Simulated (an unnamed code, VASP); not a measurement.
Si2W in VASP and in the unnamed code

Contents of INCAR:

```
ALGO     = Normal         # electronic algorithm
EDIFF    = 1E-7           # SCF threshold, eV
ENCUT    = 520            # plane-wave cutoff, eV
GGA      = PS             # functional
ISIF     = 2              # what is computed and relaxed
ISMEAR   = 0              # smearing method
LASPH    = T              # aspherical terms in the spheres
LCHARG   = F              # write CHGCAR
LREAL    = F              # projectors in reciprocal space
LWAVE    = F              # write WAVECAR
NBANDS   = 43             # bands
NELM     = 80             # most SCF steps
PREC     = Accurate       # precision mode
SIGMA    = 0.15           # smearing width, eV
```

Contents of KPOINTS:

```
k-points
0
Gamma
  12 12 6
```

POSCAR

```
Si2W
1.0
    4.5760866017      0.0000000000      0.0000000000
   -2.2880433009      3.9630072470      0.0000000000
    0.0000000000      0.0000000000      6.6033074698
Si W
6 3
Direct
    0.8725743978      0.6723587749      0.4918627775
    0.1274256022      0.7997843772      0.8414705559
    0.6723587749      0.8725743978      0.1748038892
    0.2002156228      0.3276412251      0.5081372225
    0.7997843772      0.1274256022      0.8251961108
    0.3276412251      0.2002156228      0.1585294441
    0.0000000000      0.4957581079      0.1666666667
    0.5042418921      0.5042418921      0.8333333333
    0.4957581079      0.0000000000      0.5000000000
```

Input for the unnamed code:

```yaml
crystal:
  lattice:
    - [4.5760866017, 0.0, 0.0]
    - [-2.2880433009, 3.963007247, 0.0]
    - [0.0, 0.0, 6.6033074698]
  atoms:
    - { symbol: Si, position: [0.8725743978, 0.6723587749, 0.4918627775] }
    - { symbol: Si, position: [0.1274256022, 0.7997843772, 0.8414705559] }
    - { symbol: Si, position: [0.6723587749, 0.8725743978, 0.1748038892] }
    - { symbol: Si, position: [0.2002156228, 0.3276412251, 0.5081372225] }
    - { symbol: Si, position: [0.7997843772, 0.1274256022, 0.8251961108] }
    - { symbol: Si, position: [0.3276412251, 0.2002156228, 0.1585294441] }
    - { symbol: W, position: [0.0, 0.4957581079, 0.1666666667] }
    - { symbol: W, position: [0.5042418921, 0.5042418921, 0.8333333333] }
    - { symbol: W, position: [0.4957581079, 0.0, 0.5] }
basis:
  ecutwfc: 420
kpoints:
  mp_grid: { grid: [12, 12, 6] }
hamiltonian:
  xc: pbesol
scf:
  occupations: { method: gaussian, width: 0.15 }
output:
  forces: true
  stress: true
  eigenvalues: true
```

Change from the starting cell: mode 16 (289.9 1/cm) frozen in, largest displacement +0.175 Å.

Alike in both runs: task single point; functional PBEsol; k mesh 12 × 12 × 6; occupations gaussian, width 0.15 eV; no spin polarisation.

|  | VASP | unnamed code |
| --- | --- | --- |
| version | VASP 6.6.1 | unnamed code |
| potentials or method | VASP PAW PBE potentials, release 64 (Si, W_sv) | scalar-relativistic, plane waves, PAW |
| plane-wave cutoff (eV) | 520 | 420 |
| valence electrons in the cell | 66 | 66 |

```tsv
	VASP	unnamed code	unnamed code less VASP
gap on the k mesh at the Fermi level (eV)	0.18	0.18	+0.001
least direct gap on the mesh (eV)	0.80	0.80	-0.001
pressure (GPa)	4.6	4.2	-0.37
traceless stress, the component that is largest in VASP (GPa)	-0.31	-0.35	-0.035
rms of the force components (eV/Å)	0.861	0.855	-0.0062
```

VASP's potentials were made for PBE, not for PBEsol. Atom by atom the forces differ by 0.007 eV/Å (rms over components).

Spin-orbit coupling is off throughout.

Cost of the runs:

|  | VASP | unnamed code |
| --- | --- | --- |
| wall time | not given | 6 s |
| run on | 1 core | 2 threads |
| processor | Intel Xeon 8259CL | AMD EPYC 9R45 (Zen 5) |
| launch command | `mpirun -np 1 vasp_std > vasp.out` | `dft run input.yaml --threads 2 --pin off --max-ram 5120MiB --backend cpu --events-out ev --progress --plain --runs-dir out` |

Each time is that of a single run on a host shared with other jobs, which can slow it. A time includes anything else that the run computed. The unnamed code was a development build. These times show the scale of the cost.
